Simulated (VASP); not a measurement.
# AlCo in VASP: further runs

AlCo is run at these levels: PBEsol; tasks: single point.

Program: VASP 6.6.1. These are calculated values, not measurements. Logs are shortened: lines on timing, memory, paths and dates and some standing lists are left out, and cuts for length are marked.

## 1. The cell of the first run

It takes space group Pm-3m (No. 221, cubic). The conventional cell has a = 2.904 Å, b = 2.904 Å, c = 2.904 Å, α = 90.00°, β = 90.00°, γ = 90.00°. Within 3.3 Å of Al (site symmetry m-3m) lie 8 Co at 2.51 Å and 6 Al at 2.90 Å. Co (site symmetry m-3m) has 8 Al at 2.51 Å and 6 Co at 2.90 Å within 3.3 Å.

## 2. Single point, PBEsol (strain +0.030 along x and y, +0.030 along z)

The input, INCAR:

```
SYSTEM = AlCo
PREC     = Accurate       ! precision mode
ENCUT    = 520            ! plane-wave cutoff, eV
EDIFF    = 1E-6           ! SCF threshold, eV
ISMEAR   = 0              ! smearing method
SIGMA    = 0.15           ! smearing width, eV
LREAL    = .FALSE.        ! projectors in reciprocal space
LASPH    = .TRUE.         ! aspherical terms in the spheres
NELM     = 80             ! most SCF steps
ALGO     = Normal         ! electronic algorithm
ISIF     = 2              ! what is computed and relaxed
LWAVE    = .FALSE.        ! write WAVECAR
LCHARG   = .FALSE.        ! write CHGCAR
GGA      = PS             ! functional
NBANDS   = 13             ! bands
```

The input, KPOINTS:

```
regular mesh
0
G
  16 16 16
  0 0 0
```

The input, POSCAR:

```
AlCo
1.0
    2.9039853063      0.0000000000      0.0000000000
    0.0000000000      2.9039853063      0.0000000000
    0.0000000000      0.0000000000      2.9039853063
Al Co
1 1
Direct
    0.0000000000      0.0000000000      0.0000000000
    0.5000000000      0.5000000000      0.5000000000
```

Potentials or basis: VASP PAW PBE potentials, release 64 (Al, Co).

The run is started by

```sh
$ cat potpaw_PBE.64/Al/POTCAR potpaw_PBE.64/Co/POTCAR > POTCAR
$ mpirun -np 1 vasp_std > vasp.out
```

OUTCAR:

```text
SYSTEM = AlCo
   PREC = Accurate
   ENCUT = 520
   EDIFF = 1E-6
   ISMEAR = 0
   LREAL = .FALSE.
   LASPH = .TRUE.
   NELM = 80
   ISIF = 2
   GGA = PS

 ion  position               nearest neighbor table
   1  0.000  0.000  0.000-   2 2.51   2 2.51   2 2.51   2 2.51   2 2.51   2 2.51   2 2.51   2 2.51

   2  0.500  0.500  0.500-   1 2.51   1 2.51   1 2.51   1 2.51   1 2.51   1 2.51   1 2.51   1 2.51

  LATTYP: Found a simple cubic cell.
 ALAT       =     2.9039853063

  Lattice vectors:

 A1 = (   2.9039853063,   0.0000000000,   0.0000000000)
 A2 = (   0.0000000000,   2.9039853063,   0.0000000000)
 A3 = (   0.0000000000,   0.0000000000,   2.9039853063)

Analysis of symmetry for initial positions (statically):
=====================================================================
 Subroutine PRICEL returns:
 Original cell was already a primitive cell.

 Routine SETGRP: Setting up the symmetry group for a
 simple cubic supercell.

 Subroutine GETGRP returns: Found 48 space group operations
 (whereof 48 operations were pure point group operations)
 out of a pool of 48 trial point group operations.

The static configuration has the point symmetry O_h .

Analysis of symmetry for dynamics (positions and initial velocities):
=====================================================================
 Subroutine PRICEL returns:
 Original cell was already a primitive cell.

 Routine SETGRP: Setting up the symmetry group for a
 simple cubic supercell.

 Subroutine GETGRP returns: Found 48 space group operations
 (whereof 48 operations were pure point group operations)
 out of a pool of 48 trial point group operations.

The dynamic configuration has the point symmetry O_h .

 Subroutine INISYM returns: Found 48 space group operations
 (whereof 48 operations are pure point group operations),
 and found     1 'primitive' translations

----------------------------------------------------------------------------------------

                                     Primitive cell

  volume of cell :      24.4897

  direct lattice vectors                    reciprocal lattice vectors
     2.903985306  0.000000000  0.000000000     0.344354359  0.000000000  0.000000000
     0.000000000  2.903985306  0.000000000     0.000000000  0.344354359  0.000000000
     0.000000000  0.000000000  2.903985306     0.000000000  0.000000000  0.344354359

  length of vectors
     2.903985306  2.903985306  2.903985306     0.344354359  0.344354359  0.344354359

  position of ions in fractional coordinates (direct lattice)
     0.000000000  0.000000000  0.000000000
     0.500000000  0.500000000  0.500000000

  ion indices of the primitive-cell ions
   primitive index   ion index
                 1           1
                 2           2

----------------------------------------------------------------------------------------

 KPOINTS: regular mesh

Automatic generation of k-mesh.
 Grid dimensions read from file:
 generate k-points for:   16   16   16

 Generating k-lattice:

  Cartesian coordinates                     Fractional coordinates (reciprocal lattice)
     0.021522147  0.000000000  0.000000000     0.062500000  0.000000000  0.000000000
     0.000000000  0.021522147  0.000000000     0.000000000  0.062500000  0.000000000
     0.000000000  0.000000000  0.021522147     0.000000000  0.000000000  0.062500000

  Length of vectors
     0.021522147  0.021522147  0.021522147

  Shift w.r.t. Gamma in fractional coordinates (k-lattice)
     0.000000000  0.000000000  0.000000000

 Subroutine IBZKPT returns following result:
 ===========================================

 Found    165 irreducible k-points:

 Following reciprocal coordinates:
            Coordinates               Weight
  0.000000  0.000000  0.000000      1.000000
  0.062500  0.000000  0.000000      6.000000
  0.125000  0.000000  0.000000      6.000000
  0.187500  0.000000  0.000000      6.000000
  0.250000  0.000000  0.000000      6.000000
  0.312500  0.000000  0.000000      6.000000
[... 16 lines left out ...]
  0.437500  0.125000  0.000000     24.000000
  0.500000  0.125000  0.000000     12.000000
 [... further k-points ...]
   k-points           NKPTS =    165   k-points in BZ     NKDIM =    165   number of bands    NBANDS=     13
   number of dos      NEDOS =    301   number of ions     NIONS =      2
   total plane-waves  NPLWV =  13824
   dimension x,y,z NGX =    24 NGY =   24 NGZ =   24
   dimension x,y,z NGXF=    48 NGYF=   48 NGZF=   48
   ions per type =               1   1
   NGX,Y,Z   is equivalent  to a cutoff of  13.74, 13.74, 13.74 a.u.
   NGXF,Y,Z  is equivalent  to a cutoff of  27.48, 27.48, 27.48 a.u.
 SYSTEM =  AlCo
   PREC   = accura    normal or accurate (medium, high low for compatibility)
   ISTART =      0    job   : 0-new  1-cont  2-samecut
   ICHARG =      2    charge: 1-file 2-atom 10-const
   ISPIN  =      1    spin polarized calculation?
   LNONCOLLINEAR =      F non collinear calculations
   LSORBIT =      F    spin-orbit coupling
   LASPH  =      T    aspherical Exc in radial PAW
   ENCUT  =  520.0 eV  38.22 Ry    6.18 a.u.   5.40  5.40  5.40*2*pi/ulx,y,z
   NELM   =     80;   NELMIN=  2; NELMDL= -5     # of ELM steps
   EDIFF  = 0.1E-05   stopping-criterion for ELM
   LREAL  =      F    real-space projection
   EDIFFG = 0.1E-04   stopping-criterion for IOM
   NSW    =      0    number of steps for IOM
   IBRION =     -1    ionic relax: 0-MD 1-quasi-New 2-CG
   NFREE  =      0    steps in history (QN), initial steepest desc. (CG)
   ISIF   =      2    stress and relaxation
   ISYM   =      2    0-nonsym 1-usesym 2-fastsym
   POTIM  = 0.5000    time-step for ionic-motion
   TEBEG  =    0.0;   TEEND  =   0.0 temperature during run
   PSTRESS=    0.0 pullay stress
   NELECT =      12.0000    total number of electrons
   NUPDOWN=      -1.0000    fix difference up-down
   EMIN   =  10.00;   EMAX   =-10.00  energy-range for DOS
   EFERMI =   0.00;   METHOD = LEGACY
   ISMEAR =     0;   SIGMA  =   0.15  broadening in eV -4-tet -1-fermi 0-gaus
   EFERMI_NEDOS =   21; number of points for ismear=-14 and -15
   IALGO  =     38    algorithm
   IMIX   =      4    mixing-type and parameters
     AMIX     =   0.40;   BMIX     =  1.00
     AMIX_MAG =   1.60;   BMIX_MAG =  1.00
  volume/ion in A,a.u.               =      12.24        82.63
  Fermi-wavevector in a.u.,A,eV,Ry     =   1.290647  2.438969 22.664175  1.665770
  Thomas-Fermi vector in A             =   2.422466
   LORBIT       =      0    0 simple, 1 ext, 2 COOP (PROOUT), +10 PAW based schemes
   GGA     = PS    functional components
   LHFCALC =     F    Hartree Fock is set to
   AEXX    =    0.0000 exact exchange contribution
   IVDW    =     0    specifies the selected vdW correction
   LEPSILON=     F    determine dielectric tensor
   LRPA    =     F    only Hartree local field effects (RPA)
 non-spin polarized calculation
 Gauss-broadening in eV      SIGMA  =   0.15
  energy-cutoff  :      520.00
  volume of cell :       24.49
 maximum number of plane-waves:       691
 NGX is ok and might be reduce to    24
   NGX = 11   NGY = 11   NGZ = 11

 number of electron      12.0000007 magnetization

 Free energy of the ion-electron system (eV)
  ---------------------------------------------------
  ext. energy  EPLUGINS =         0.00000000
  ---------------------------------------------------
  free energy    TOTEN  =       -12.99478147 eV

  energy without entropy =      -12.98363490  energy(sigma->0) =      -12.98920819

 E-fermi :   9.6897     XC(G=0): -12.1104

 val. band max:        9.6613980144   @ k =   0.5000   0.3750   0.0625
 cond. band min:       9.7001744720   @ k =   0.4375   0.3750   0.3750
 fundamental gap:      0.0387764577
 Fermi energy:         9.6897443847

 k-point     1 :       0.0000    0.0000    0.0000
  band No.  band energies     occupation
      1      -0.9776      2.00000
      2       6.9745      2.00000
      3       6.9745      2.00000
      4       8.9589      2.00000
      5       8.9589      2.00000
      6       8.9589      2.00000
      7      15.3989      0.00000
      8      15.3989      0.00000
      9      15.3989      0.00000
     10      18.2387      0.00000
     11      18.2387      0.00000
     12      23.7797      0.00000
     13      30.6212      0.00000

 k-point     2 :       0.0625    0.0000    0.0000
  band No.  band energies     occupation
      1      -0.9064      2.00000
      2       6.9670      2.00000
      3       6.9935      2.00000
      4       8.9212      2.00000
      5       8.9212      2.00000
      6       8.9628      2.00000
      7      14.6893      0.00000
      8      15.4987      0.00000
      9      15.4987      0.00000
     10      18.2335      0.00000
     11      18.8864      0.00000
     12      24.0219      0.00000
     13      29.7614      0.00000

 k-point     3 :       0.1250    0.0000    0.0000
  band No.  band energies     occupation
      1      -0.6937      2.00000
      2       6.9285      2.00000
      3       7.0479      2.00000
      4       8.8177      2.00000
      5       8.8177      2.00000
      6       8.9738      2.00000
      7      13.4045      0.00000
      8      15.7890      0.00000
      9      15.7890      0.00000
     10      18.2178      0.00000
     11      19.9541      0.00000
     12      24.7898      0.00000
     13      28.2991      0.00000
[... 305 lines left out ...]
 k-point    23 :       0.4375    0.1250    0.0000
  band No.  band energies     occupation
      1       2.5566      2.00000
      2       4.4264      2.00000
      3       7.5396      2.00000
      4       8.0673      2.00000
      5       8.1968      2.00000
      6       8.9409      2.00000
      7       9.8945      0.05357
      8      16.4911      0.00000
      9      18.3456      0.00000
     10      19.6279      0.00000
     11      21.0908      0.00000
     12      21.7628      0.00000
     13      25.0370      0.00000

 k-point    24 :       0.5000    0.1250    0.0000
  band No.  band energies     occupation
      1       3.3006      2.00000
      2       3.6447      2.00000
      3       7.5738      2.00000
      4       8.0401      2.00000
      5       8.1710      2.00000
      6       8.9455      2.00000
      7       9.8368      0.16549
      8      16.8774      0.00000
      9      17.9844      0.00000
     10      20.4323      0.00000
     11      20.8705      0.00000
     12      20.9971      0.00000
     13      25.3988      0.00000

 [... further k-points ...]
[... 5 lines left out ...]
  --------------------------------------------------------------------------------------
  -------------------------------------------------------------------------------------
  Total       -2.0772530     -2.0772530     -2.0772530      0.0000000      0.0000000      0.0000000
  in kB     -135.8991467   -135.8991467   -135.8991467      0.0000000      0.0000000      0.0000000
  external PRESSURE =    -135.8991467 kB  Pullay stress =       0.0000000 kB

 VOLUME and BASIS-vectors are now :
 -----------------------------------------------------------------------------
  energy-cutoff  :      520.00
  volume of cell :       24.49
      direct lattice vectors                 reciprocal lattice vectors
     2.903985306  0.000000000  0.000000000     0.344354359  0.000000000  0.000000000
     0.000000000  2.903985306  0.000000000     0.000000000  0.344354359  0.000000000
     0.000000000  0.000000000  2.903985306     0.000000000  0.000000000  0.344354359

 POSITION                                       TOTAL-FORCE (eV/Angst)
 -----------------------------------------------------------------------------------
      0.00000      0.00000      0.00000         0.000000      0.000000      0.000000
      1.45199      1.45199      1.45199         0.000000      0.000000      0.000000
 -----------------------------------------------------------------------------------
    total drift:                                0.000000      0.000000     -0.000000

  FREE ENERGIE OF THE ION-ELECTRON SYSTEM (eV)
  ---------------------------------------------------
  free  energy   TOTEN  =       -12.9947814694 eV

  energy  without entropy=      -12.9836349050  energy(sigma->0) =      -12.98920819
```

Run time: 41 s. Hardware: 1 thread of Intel Xeon 8259CL, shared host; peak memory 0.18 GiB.

Results:

- Free energy: -12.9948 eV
- Pressure: -13.6 GPa
- Band gap on the k mesh: zero (bands 6 and 7 overlap by 2.61 eV)

Caveat: the cell differs from its parent crystal (strain +0.030 along x and y, +0.030 along z); the cell stands under tension; the PAW data sets were made with another functional, which shifts forces and pressure a little; the run has no spin polarisation.

(Part 1 of 2 ends here.)
